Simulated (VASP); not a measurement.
A run of VASP 6.6.1:

File INCAR:

```
PREC = Accurate
ENCUT = 500
EDIFF = 1E-6
ISMEAR = 0
SIGMA = 0.1
LREAL = F
LASPH = T
NELM = 120
ALGO = Normal
ISIF = 2
LWAVE = F
LCHARG = T
GGA = PS
LELF = T
LVHAR = T
NBANDS = 10
GGA_COMPAT = F
```

The input KPOINTS:

```
Automatic mesh
0
Gamma
  9 9 9
```

File POSCAR:

```
Ir
1.0
    1.4546275081      0.8398295834      1.8784028890
   -1.4546275081      0.8398295834      1.8784028890
    0.0000000000     -1.6796591668      1.8784028890
Ir
1
Direct
    0.0000000000      0.0000000000      0.0000000000
```

Potentials or basis: VASP PAW PBE potentials, release 64 (Ir).

Command:

```sh
$ cat potpaw_PBE.64/Ir/POTCAR > POTCAR
$ mpirun -np 1 vasp_std > vasp.out
```

Hardware: 1 thread of Intel Xeon 6975P-C (shared host).

Task: How long does it take, and how much memory?

Result: Run time: 7.1 s on 1 thread of Intel Xeon 6975P-C, with other jobs on the host, peak memory 0.12 GiB. Counts: scf iterations 11, k points 85.
